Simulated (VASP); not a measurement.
# Si15SnC15 (a cell with a defect) in VASP: notebook, part 2 of 2

VASP 6.6.1. The steps go on from the part before.

### 3 Single point, PBE

Contents of INCAR:

```
PREC = Accurate ; ENCUT = 520
EDIFF = 1E-6 ; ISMEAR = -1
SIGMA = 0.01 ; LREAL = Auto
LASPH = True ; NELM = 120
ALGO = Normal ; ISIF = 2
LWAVE = False ; LCHARG = False
GGA = PE ; NBANDS = 88
GGA_COMPAT = False
```

Contents of KPOINTS:

```
regular mesh
0
Gamma
  1 1 1
```

Contents of POSCAR:

```
Si15SnC15
1.0
   -4.3797050000      4.3797050000     -4.3797050000
    4.3797050000      4.3797050000      4.3797050000
    4.3797050000     -4.3797050000     -4.3797050000
Si Sn C
15 1 15
Direct
   -0.0023041604     -0.0022807401      0.7413959834
   -0.0189796368      0.2498041456      0.4980544744
   -0.0008323155      0.5019883450      0.2434463523
    0.0004103314      0.7434727453     -0.0027064351
    0.2498183739     -0.0189399495      0.4979224809
    0.2463519470      0.5034219537     -0.0013445848
    0.2553415570      0.7565515765      0.7556504056
    0.5020060749     -0.0007070037      0.2434881733
    0.5033998800      0.2464566306     -0.0013366277
    0.5196313523      0.5197037209      0.7623358967
    0.5031251114      0.7470035457      0.5003795794
    0.7434938479      0.0004652369     -0.0028087439
    0.7564990360      0.2553433769      0.7556278337
    0.7470408816      0.5031873776      0.5003602705
    0.7547249964      0.7547507301      0.2546917004
    0.2542195052      0.2542207934      0.2941698537
    0.0039350962      0.2504113226      0.7484203397
    0.0047921839      0.5033271123      0.4994219747
   -0.0005250161      0.7553746878      0.2502214440
    0.2503707118      0.0039556892      0.7483507994
   -0.0214255268     -0.0214330198     -0.0199819937
    0.2505462125      0.5197254974      0.2523821374
    0.2524397804      0.7542287174     -0.0006276504
    0.5033837245      0.0047542267      0.4993661876
    0.5197361987      0.2507054559      0.2524338552
    0.4962992250      0.4963641704     -0.0066959026
    0.4955893734      0.7479793544      0.7455108474
    0.7554563732     -0.0003802884      0.2501834468
    0.7541636964      0.2524392727     -0.0006877184
    0.7478913109      0.4956414039      0.7454505507
    0.7492725153      0.7493113055      0.4961987276
```

Potentials or basis: VASP PAW PBE potentials, release 64 (Si, Sn_d, C).

The run is started by

```bash
$ cat potpaw_PBE.64/Si/POTCAR potpaw_PBE.64/Sn_d/POTCAR potpaw_PBE.64/C/POTCAR > POTCAR
$ mpirun -np 1 vasp_gam > vasp.out
```

Run time: 2.3 min. Hardware: 1 thread of Intel Xeon 8259CL, shared host; peak memory 0.4 GiB.

It converged, with:

```yaml
Free_energy: -222.5937 eV
Pressure: 4.0 GPa
Largest_force: 0.021 eV/Å
```

Forces in eV/Å, atoms in the order of the input:
```
Si   0.001  0.002  0.001
Si  -0.003  0.000  0.003
Si  -0.003 -0.001 -0.007
Si   0.001  0.003  0.002
Si   0.002 -0.005  0.000
Si  -0.004  0.003 -0.005
Si  -0.007  0.004  0.000
Si   0.002  0.003  0.007
Si   0.003 -0.001  0.002
Si   0.002  0.010 -0.002
Si   0.003 -0.001  0.000
Si   0.001 -0.004 -0.004
Si   0.000  0.008  0.008
Si   0.000 -0.003 -0.003
Si   0.004  0.005  0.002
Sn  -0.007  0.007  0.004
C    0.009 -0.008  0.000
C    0.001 -0.005  0.006
C   -0.016  0.001 -0.002
C   -0.002 -0.003 -0.007
C    0.000  0.012  0.000
C   -0.003  0.001  0.002
C    0.002 -0.005 -0.003
C    0.002 -0.009  0.003
C   -0.010 -0.002  0.002
C    0.008 -0.013 -0.009
C    0.005  0.014  0.001
C    0.001 -0.015  0.015
C    0.005 -0.007  0.002
C   -0.003  0.011 -0.010
C    0.005 -0.003 -0.008
```

Stress tensor (GPa, compression positive):
```
 4.57  1.89  1.39
 1.89  2.82 -1.90
 1.39 -1.90  4.59
```

Levels at points of the mesh, in eV from the Fermi level:
```tsv
k point	band 64	band 65	band 66	band 67	band 68	band 69	band 70	band 71
(0.00, 0.00, 0.00)	-1.82	-1.80	-1.78	-0.14	0.14	0.30	0.90	0.95
```

Caveat: the k points lie up to 1.01 Å⁻¹ apart; spin-orbit coupling is left out, which moves the levels of the heavy elements.

### 4 Single point, PBE

Contents of INCAR:

```
SYSTEM = Si15SnC15
ALGO = Normal
EDIFF = 1E-6
ENCUT = 520
GGA = PE
GGA_COMPAT = .FALSE.
ISIF = 2
ISMEAR = -1
LASPH = .TRUE.
LCHARG = .FALSE.
LREAL = Auto
LWAVE = .FALSE.
NBANDS = 88
NELM = 120
PREC = Accurate
SIGMA = 0.01
```

Contents of KPOINTS:

```
k-points
0
G
  1 1 1
  0 0 0
```

Contents of POSCAR:

```
Si15SnC15
1.0
   -4.3797050000      4.3797050000     -4.3797050000
    4.3797050000      4.3797050000      4.3797050000
    4.3797050000     -4.3797050000     -4.3797050000
Si Sn C
15 1 15
Direct
    0.0069659943      0.0070743349      0.7378975296
   -0.0043957298      0.2527358578      0.5026832857
    0.0051239752      0.5079779346      0.2565149936
    0.0012569340      0.7325633804      0.0020543621
    0.2525899575     -0.0042371575      0.5027048625
    0.2521778293      0.4961196017     -0.0002933988
    0.2502549829      0.7492762640      0.7444601862
    0.5078710781      0.0052043460      0.2565618004
    0.4959563487      0.2523163090     -0.0003674905
    0.5056218398      0.5057654568      0.7586565762
    0.4972355444      0.7543229510      0.5014739577
    0.7323800347      0.0013715536      0.0020502522
    0.7490942883      0.2504027098      0.7444295906
    0.7542369863      0.4973991399      0.5015193946
    0.7493938519      0.7495693203      0.2453561370
    0.2093739190      0.2095920844      0.2057203624
   -0.0005216105      0.2520593282      0.7544222727
    0.0043128476      0.5027194754      0.5007090660
   -0.0013393596      0.7546599600      0.2497558626
    0.2518725576     -0.0004182930      0.7543831148
    0.2479577962      0.2481155694      0.5199505446
    0.2476654250      0.5169299074      0.2477331236
    0.2533042751      0.7548915966      0.0006745888
    0.5025679812      0.0044203890      0.5006989055
    0.5167620879      0.2478128093      0.2477789029
    0.5024793907      0.5026564575      0.0038958103
    0.5049231626      0.7515261873      0.7517747200
    0.7545025293     -0.0012106980      0.2497359982
    0.7547637341      0.2534005144      0.0006365726
    0.7514140793      0.5050866440      0.7517881912
    0.7525673533      0.7526345953      0.5068392734
```

The run is started by

```bash
$ cat potpaw_PBE.64/Si/POTCAR potpaw_PBE.64/Sn_d/POTCAR potpaw_PBE.64/C/POTCAR > POTCAR
$ mpirun -np 1 vasp_gam > vasp.out
```

It took 2.4 min on 1 thread of Intel Xeon 8259CL, shared host; peak memory 0.4 GiB.

Results (log left out):

| Item | Value |
| --- | --- |
| Free energy | -222.5940 eV |
| Pressure | 4.0 GPa |
| Largest force | 0.022 eV/Å |

Forces on the atoms (eV/Å):
```
Si  -0.004  0.004  0.011
Si  -0.006 -0.002  0.000
Si   0.000  0.004 -0.005
Si   0.003 -0.007  0.001
Si   0.001  0.002  0.004
Si   0.005 -0.003  0.009
Si   0.005  0.003 -0.004
Si   0.009  0.014  0.011
Si  -0.004 -0.010 -0.013
Si  -0.004  0.010 -0.001
Si  -0.004 -0.001 -0.004
Si  -0.001 -0.004 -0.006
Si   0.004  0.005 -0.007
Si   0.000 -0.006  0.004
Si   0.002  0.007 -0.006
Sn  -0.002  0.005 -0.005
C    0.003  0.006 -0.001
C    0.001 -0.010  0.007
C    0.003 -0.006 -0.019
C    0.003  0.012 -0.007
C   -0.002  0.002 -0.002
C    0.008  0.001  0.001
C   -0.009  0.005 -0.007
C   -0.002 -0.012 -0.002
C   -0.012  0.003 -0.004
C   -0.012 -0.001  0.008
C   -0.012 -0.004  0.009
C    0.021 -0.005 -0.004
C    0.012  0.004  0.012
C   -0.007 -0.007  0.012
C    0.002 -0.009  0.010
```

Stress tensor (GPa, compression positive):
```
 4.58 -1.89  1.40
-1.89  2.82  1.89
 1.40  1.89  4.60
```

Levels at points of the mesh, in eV from the Fermi level:
```
           k point  band 65  band 66  band 67  band 68  band 69  band 70
(0.00, 0.00, 0.00)    -1.80    -1.78    -0.15     0.15     0.30     0.90
```

Caveat: the k points lie up to 1.01 Å⁻¹ apart; spin-orbit coupling is left out, which moves the levels of the heavy elements.

### 5 Single point, PBE

Contents of INCAR:

```
ALGO = Normal
EDIFF = 1E-6
ENCUT = 520
GGA = PE
GGA_COMPAT = False
ISIF = 2
ISMEAR = -1
LASPH = True
LCHARG = False
LREAL = Auto
LWAVE = False
NBANDS = 88
NELM = 120
PREC = Accurate
SIGMA = 0.01
```

Contents of KPOINTS:

```
k-points
0
Gamma
  1 1 1
```

Contents of POSCAR:

```
Si15SnC15
1.0
   -4.3797050000      4.3797050000     -4.3797050000
    4.3797050000      4.3797050000      4.3797050000
    4.3797050000     -4.3797050000     -4.3797050000
Si Sn C
15 1 15
Direct
   -0.0019122292     -0.0017624475      0.7435092090
   -0.0185876674      0.2503224532      0.5001677054
   -0.0004403265      0.5025066757      0.2455595754
    0.0008022230      0.7439909766     -0.0005933048
    0.2502102311     -0.0184216745      0.5000356188
    0.2467439017      0.5039402197      0.0007685449
    0.2557334341      0.7570698255      0.7577634795
    0.5023979926     -0.0001887113      0.2456013590
    0.5037918079      0.2469749675      0.0007765363
    0.5200232664      0.5202220241      0.7644490896
    0.5035170177      0.7475218080      0.5024927478
    0.7438857183      0.0009835137     -0.0006955948
    0.7568910463      0.2558616391      0.7577409894
    0.7474327609      0.5037056149      0.5024733401
    0.7551168401      0.7552690193      0.2568048533
    0.2546114407      0.2547390749      0.2962829688
    0.0043270038      0.2509295717      0.7505335405
    0.0051841391      0.5038453503      0.5015351491
   -0.0001331140      0.7558929197      0.2523345750
    0.2507626655      0.0044739315      0.7504640153
   -0.0210336084     -0.0209147648     -0.0178688976
    0.2509381340      0.5202437150      0.2544952229
    0.2528316405      0.7547469521      0.0014854882
    0.5037755968      0.0052725012      0.5014793234
    0.5201281821      0.2512237696      0.2545470528
    0.4966911013      0.4968824384     -0.0045827287
    0.4959813503      0.7484976728      0.7476240980
    0.7558482820      0.0001379088      0.2522965588
    0.7545556150      0.2529574480      0.0014254385
    0.7482831606      0.4961596729      0.7475637058
    0.7496644180      0.7498294976      0.4983118726
```

Potentials or basis: VASP PAW PBE potentials, release 64 (Si, Sn_d, C).

The run is started by

```bash
$ cat potpaw_PBE.64/Si/POTCAR potpaw_PBE.64/Sn_d/POTCAR potpaw_PBE.64/C/POTCAR > POTCAR
$ mpirun -np 1 vasp_gam > vasp.out
```

OUTCAR:

```text
EDIFF = 1E-6
   ENCUT = 520
   GGA = PE
   ISIF = 2
   ISMEAR = -1
   LASPH = True
   LREAL = Auto
   NELM = 120
   PREC = Accurate

 ion  position               nearest neighbor table
   1  0.998  0.998  0.744-  31 1.88  17 1.88  20 1.88  21 1.91  15 3.01  14 3.06  11 3.06   2 3.07
                             5 3.07   7 3.09  13 3.09   6 3.13   9 3.13  16 3.43
   2  0.981  0.250  0.500-  28 1.84  17 1.85  18 1.87  16 2.97   8 2.97  13 2.99  14 3.02  15 3.07
                             1 3.07   6 3.10  12 3.10   3 3.14   7 3.14
   3  1.000  0.503  0.246-  22 1.84  29 1.87  19 1.90  18 1.92   5 2.97   4 3.02  13 3.02   6 3.05
                             9 3.07  15 3.08  12 3.11  11 3.12  16 3.14   2 3.14
   4  0.001  0.744  0.999-  23 1.88  21 1.89  19 1.89  30 1.90  10 2.98   6 3.01   3 3.02  13 3.02
                             7 3.08  14 3.08   5 3.10   8 3.11  15 3.12  16 3.18
   5  0.250  0.982  0.500-  19 1.84  20 1.85  24 1.87  16 2.97   3 2.97   7 2.99  11 3.02  15 3.07
                             1 3.07   4 3.10   9 3.10   8 3.14  13 3.14
   6  0.247  0.504  0.001-  22 1.88  23 1.89  17 1.89  26 1.93   4 3.01  13 3.03   3 3.05   8 3.07
                             7 3.07   2 3.10  11 3.11   1 3.13  16 3.38
   7  0.256  0.757  0.758-  23 1.86  27 1.87  20 1.91  18 1.92   5 2.99   8 3.02  12 3.02   9 3.03
                             6 3.07   4 3.08   1 3.09  10 3.11  11 3.12   2 3.14  14 3.15
[... 339 lines left out ...]

------------------------ aborting loop because EDIFF is reached ----------------------------------------

  FORCE on cell =-STRESS in cart. coord.  units (eV):
  Direction    XX          YY          ZZ          XY          YZ          ZX
  --------------------------------------------------------------------------------------
  -------------------------------------------------------------------------------------
  Total        9.5835005      5.9317757      9.6257757      3.9617034     -3.9815936      2.9038978
  in kB       45.6920015     28.2813889     45.8935605     18.8885217    -18.9833540     13.8451397
  external PRESSURE =      39.9556503 kB  Pullay stress =       0.0000000 kB

 VOLUME and BASIS-vectors are now :
 -----------------------------------------------------------------------------
  energy-cutoff  :      520.00
  volume of cell :      336.04
      direct lattice vectors                 reciprocal lattice vectors
    -4.379705000  4.379705000 -4.379705000     0.000000000  0.114162940 -0.114162940
     4.379705000  4.379705000  4.379705000     0.114162940  0.114162940  0.000000000
     4.379705000 -4.379705000 -4.379705000     0.114162940  0.000000000 -0.114162940

 POSITION                                       TOTAL-FORCE (eV/Angst)
 -----------------------------------------------------------------------------------
      3.25701      5.48696     -3.25570         0.002533     -0.000702     -0.001281
     -1.01137      3.20405     -5.39255         0.000139     -0.002126      0.004975
     -1.10147      5.50313     -3.25242        -0.001221     -0.001312     -0.009299
      7.63205     -1.11513     -1.12216         0.000769      0.003060     -0.000098
      5.39318      3.20486      1.01317        -0.000185     -0.008789     -0.001884
      1.12981      3.28441      1.12308        -0.004658      0.001602     -0.004824
[... 23 lines left out ...]
      2.16988      2.17618     -4.37833         0.000095      0.014316     -0.010510
      2.18318      4.38488     -2.18174        -0.009921      0.010157      0.010156
 -----------------------------------------------------------------------------------
    total drift:                               -0.021418     -0.028469      0.022704

  FREE ENERGIE OF THE ION-ELECTRON SYSTEM (eV)
  ---------------------------------------------------
  free  energy   TOTEN  =      -222.5941551672 eV

  energy  without entropy=     -222.5941548538  energy(sigma->0) =     -222.59415501
```

OSZICAR:

```text
N       E                     dE             d eps       ncg     rms          rms(c)
DAV:   1     0.132433902847E+04    0.13243E+04   -0.62721E+04   184   0.162E+03
DAV:   2    -0.272711153168E+02   -0.13516E+04   -0.12575E+04   224   0.399E+02
DAV:   3    -0.237972519104E+03   -0.21070E+03   -0.20289E+03   192   0.148E+02
DAV:   4    -0.251865182227E+03   -0.13893E+02   -0.13694E+02   224   0.409E+01
DAV:   5    -0.252429680599E+03   -0.56450E+00   -0.55904E+00   200   0.829E+00    0.341E+01
DAV:   6    -0.222989036352E+03    0.29441E+02   -0.95473E+01   224   0.271E+01    0.152E+01
DAV:   7    -0.222728088377E+03    0.26095E+00   -0.11410E+01   224   0.916E+00    0.699E+00
DAV:   8    -0.222603370093E+03    0.12472E+00   -0.66879E-01   216   0.270E+00    0.241E+00
DAV:   9    -0.222591634698E+03    0.11735E-01   -0.98103E-02   208   0.113E+00    0.412E-01
DAV:  10    -0.222593359415E+03   -0.17247E-02   -0.15469E-02   208   0.394E-01    0.247E-01
DAV:  11    -0.222593914682E+03   -0.55527E-03   -0.13654E-03   240   0.144E-01    0.121E-01
DAV:  12    -0.222594143012E+03   -0.22833E-03   -0.49145E-04   192   0.770E-02    0.342E-02
DAV:  13    -0.222594152444E+03   -0.94321E-05   -0.58617E-05   248   0.279E-02    0.116E-02
DAV:  14    -0.222594154391E+03   -0.19472E-05   -0.10664E-05   200   0.117E-02    0.608E-03
DAV:  15    -0.222594155167E+03   -0.77616E-06   -0.17458E-06   128   0.484E-03
   1 F= -.22259416E+03 E0= -.22259416E+03  d E =-.313463E-06
```

Wall time 2.5 min (1 thread of Intel Xeon 8259CL, shared host); peak memory 0.4 GiB.

What came out:

```yaml
Free_energy: -222.5942 eV
Pressure: 4.0 GPa
Largest_force: 0.019 eV/Å
```

Forces on the atoms (eV/Å):
```
Si   0.003 -0.001 -0.001
Si   0.000 -0.002  0.005
Si  -0.001 -0.001 -0.009
Si   0.001  0.003  0.000
Si   0.000 -0.009 -0.002
Si  -0.005  0.002 -0.005
Si  -0.004  0.002 -0.003
Si   0.004  0.002  0.005
Si   0.003 -0.003  0.002
Si   0.006  0.005 -0.005
Si   0.002 -0.003  0.000
Si   0.002 -0.004 -0.004
Si   0.003  0.007  0.005
Si   0.001 -0.005 -0.002
Si   0.007  0.005 -0.001
Sn   0.000  0.003 -0.002
C    0.010 -0.010  0.002
C    0.005 -0.003  0.009
C   -0.015  0.000 -0.004
C   -0.003 -0.005 -0.008
C   -0.004  0.016  0.004
C   -0.010  0.001  0.003
C   -0.002 -0.004 -0.001
C   -0.001 -0.007  0.000
C   -0.014 -0.004  0.007
C    0.011 -0.007 -0.009
C    0.005  0.018 -0.003
C    0.002 -0.015  0.011
C    0.004 -0.005  0.006
C    0.000  0.014 -0.011
C   -0.010  0.010  0.010
```

Caveat: the k points lie up to 1.01 Å⁻¹ apart; spin-orbit coupling is left out, which moves the levels of the heavy elements.

### 6 Single point, PBE

Contents of INCAR:

```
PREC = Accurate
ENCUT = 520
EDIFF = 1E-6
ISMEAR = -1
SIGMA = 0.01
LREAL = Auto
LASPH = T
NELM = 120
ALGO = Normal
ISIF = 2
LWAVE = F
LCHARG = T
GGA = PE
LELF = T
LVHAR = T
NELECT = 132.0
NBANDS = 88
GGA_COMPAT = F
```

Contents of KPOINTS:

```
regular mesh
0
Gamma
  1 1 1
```

Contents of POSCAR:

```
Si15SnC15
1.0
   -4.3797050000      4.3797050000     -4.3797050000
    4.3797050000      4.3797050000      4.3797050000
    4.3797050000     -4.3797050000     -4.3797050000
Si Sn C
15 1 15
Direct
    0.0020929683      0.0024257842      0.7288504877
    0.0006363488      0.2520579233      0.5030044143
    0.0006165755      0.5029896060      0.2520636765
    0.0021148135      0.7288376211      0.0024443403
    0.2517353506      0.0009632837      0.5029464461
    0.2517172768      0.5029737709      0.0009728904
    0.2494059080      0.7498021311      0.7498355726
    0.5026422735      0.0009663884      0.2520739527
    0.5026181598      0.2520456911      0.0009542291
    0.5011660569      0.5015026688      0.7532136257
    0.5011914846      0.7532850751      0.5015321667
    0.7284998302      0.0024393135      0.0024624792
    0.7494559080      0.2496972195      0.7497915429
    0.7528899438      0.5014820996      0.5014973547
    0.7494917688      0.7498217352      0.2497557777
    0.2133025589      0.2136383139      0.2136474409
    0.0004803063      0.2524487616      0.7549298175
    0.0022735149      0.5007448312      0.5007710898
    0.0004446062      0.7549065091      0.2524411227
    0.2521031857      0.0007744672      0.7548972267
    0.2477880735      0.2481288817      0.5183649874
    0.2477763018      0.5183619275      0.2481405158
    0.2521176047      0.7548987791      0.0008020781
    0.5004339241      0.0026223044      0.5007624366
    0.5179981319      0.2481250812      0.2481007275
    0.5004274504      0.5007608301      0.0026083505
    0.5043173084      0.7514350230      0.7514180314
    0.7546029281      0.0008132028      0.2524710304
    0.7545597029      0.2524486085      0.0008022368
    0.7510871226      0.5046447068      0.7514120340
    0.7510762545      0.7513902913      0.5046518343
```

Potentials or basis: VASP PAW PBE potentials, release 64 (Si, Sn_d, C).

The run is started by

```bash
$ cat potpaw_PBE.64/Si/POTCAR potpaw_PBE.64/Sn_d/POTCAR potpaw_PBE.64/C/POTCAR > POTCAR
$ mpirun -np 1 vasp_gam > vasp.out
```

Run time: 2.7 min. Hardware: 1 thread of Intel Xeon 8259CL, shared host; peak memory 0.4 GiB.

Results (log left out):

```
Free energy   : -241.6936 eV
Largest force : 0.030 eV/Å
```

Forces in eV/Å, atoms in the order of the input:
```
Si   0.005 -0.008 -0.008
Si  -0.007  0.016  0.001
Si  -0.008 -0.001 -0.016
Si   0.007  0.005  0.012
Si   0.005  0.008  0.004
Si  -0.001 -0.004 -0.017
Si  -0.005  0.005  0.001
Si   0.011  0.005  0.007
Si   0.013 -0.003  0.001
Si   0.008 -0.009 -0.009
Si  -0.001  0.001  0.009
Si  -0.007  0.009 -0.005
Si   0.010  0.007  0.005
Si  -0.008  0.007 -0.007
Si   0.004 -0.009 -0.001
Sn   0.000 -0.020  0.023
C   -0.001  0.006  0.004
C   -0.001 -0.002  0.003
C   -0.002  0.002 -0.012
C   -0.004  0.010  0.003
C   -0.011  0.008  0.004
C   -0.009 -0.003 -0.009
C   -0.001 -0.002 -0.011
C   -0.012 -0.009 -0.001
C    0.005 -0.009  0.002
C   -0.009  0.002  0.010
C    0.004 -0.005  0.002
C    0.008 -0.007  0.003
C    0.005 -0.003  0.004
C   -0.002 -0.006 -0.008
C    0.001  0.009  0.006
```

Levels at points of the mesh, in eV from the Fermi level:
```
           k point  band 63  band 64  band 65  band 66  band 67  band 68  band 69  band 70
(0.00, 0.00, 0.00)    -0.79    -0.30    -0.29    -0.29     1.64     1.64     1.72     2.56
```

Caveat: the k points lie up to 1.01 Å⁻¹ apart; the cell carries a net charge on a neutralising background, which shifts energy and pressure; the cell is charged against a uniform background, so pressure and absolute levels hang on convention; spin-orbit coupling is left out, which moves the levels of the heavy elements.
